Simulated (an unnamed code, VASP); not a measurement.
## One calculation of WS2, two programs

```xyz
6
Lattice="3.1879 0.0000 0.0000 -1.5939 2.7608 0.0000 0.0000 0.0000 14.8137" Properties=species:S:1:pos:R:3 pbc="T T T"
W     0.0000    1.8405    3.7034
W     1.5939    0.9203   11.1103
S     0.0000    1.8405    9.5392
S     1.5939    0.9203    2.1323
S     0.0000    1.8405   12.6814
S     1.5939    0.9203    5.2745
```

Alike in both runs: functional PBE; k mesh 12 × 12 × 4; occupations gaussian, width 0.02 eV; no spin polarisation.

The unnamed code relaxed the structure, and its values are those at the end. VASP's run is a single point on that final structure, the one shown.

|  | VASP | unnamed code |
| --- | --- | --- |
| version | VASP 6.6.1 | unnamed code |
| potentials or method | VASP PAW PBE potentials, release 64 (W_sv, S) | scalar-relativistic, plane waves, PAW |
| plane-wave cutoff (eV) | 520 | 420 |
| valence electrons in the cell | 52 | 52 |

```tsv
	VASP	unnamed code	unnamed code less VASP
gap on the k mesh at the Fermi level (eV)	1.64	1.62	-0.014
least direct gap on the mesh (eV)	1.80	1.80	-0.003
pressure (GPa)	0.0	0.0	+0.04
```

With one functional, cell and mesh, what is left measures potentials, basis and numerics.

Spin-orbit coupling is off throughout.

Run times:

- unnamed code: 108 s of wall time on 2 threads of an Arm Neoverse V1, started by `dft run input.yaml --threads 2 --pin off --max-ram 5120MiB --backend cpu --events-out ev --progress --plain --runs-dir out`.

Each time is that of a single run on a host shared with other jobs, which can slow it. The unnamed code's time covers its whole relaxation, of 15 steps. The unnamed code was a development build.
